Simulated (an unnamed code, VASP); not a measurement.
One calculation of CuW2, two programs

```
CELL_PARAMETERS angstrom
4.73758 0.00000 0.00000
-2.36879 4.10286 0.00000
0.00000 0.00000 6.93493
ATOMIC_POSITIONS crystal
Cu 0.50000 0.00000 0.00000
Cu 0.50000 0.50000 0.66667
Cu 0.00000 0.50000 0.33333
W 0.16371 0.32742 0.00000
W 0.83629 0.16371 0.66667
W 0.67258 0.83629 0.33333
W 0.83629 0.67258 0.00000
W 0.16371 0.83629 0.66667
W 0.32742 0.16371 0.33333
```

Alike in both runs: functional PBE; k mesh 6 × 6 × 4; occupations gaussian, width 0.1 eV; no spin polarisation.

The unnamed code relaxed the structure, and its values are those at the end. VASP's run is a single point on that final structure, the one shown.

|  | VASP | unnamed code |
| --- | --- | --- |
| version | VASP 6.6.1 | unnamed code |
| potentials or method | VASP PAW PBE potentials, release 64 (Cu, W_sv) | scalar-relativistic, plane waves, PAW |
| plane-wave cutoff (eV) | 520 | 420 |
| valence electrons in the cell | 117 | 141 |

The unnamed code gave:

| Item | Value |
| --- | --- |
| gap on the k mesh at the Fermi level (eV) | none |
| pressure (GPa) | 0.0 |
| rms of the force components (eV/Å) | 0.007 |

Question: Which values does VASP return?

Answer: gap on the k mesh at the Fermi level (eV): none; pressure (GPa): 0.6; rms of the force components (eV/Å): 0.007.

A gap of «none» marks a metal or a gap that the smearing closes. VASP's potentials hold 117 valence electrons a cell and the unnamed code's 141, so a difference there can come from the potentials and not from the codes.

Neither program's run includes spin-orbit coupling.

Time and hardware:

|  | unnamed code | VASP |
| --- | --- | --- |
| wall time | 210 s | not given |
| run on | 1 thread | 1 core |
| processor | not recorded | Intel Xeon Platinum 8488C (Sapphire Rapids) |
| launch command | `dft run input.yaml --threads 1 --pin off --max-ram 2560MiB --backend cpu --events-out ev --progress --plain --runs-dir out` | `mpirun -np 1 vasp_std > vasp.out` |

Each time is that of a single run on a host shared with other jobs, which can slow it. The unnamed code's time covers its whole relaxation, of 5 steps. The unnamed code was a development build.
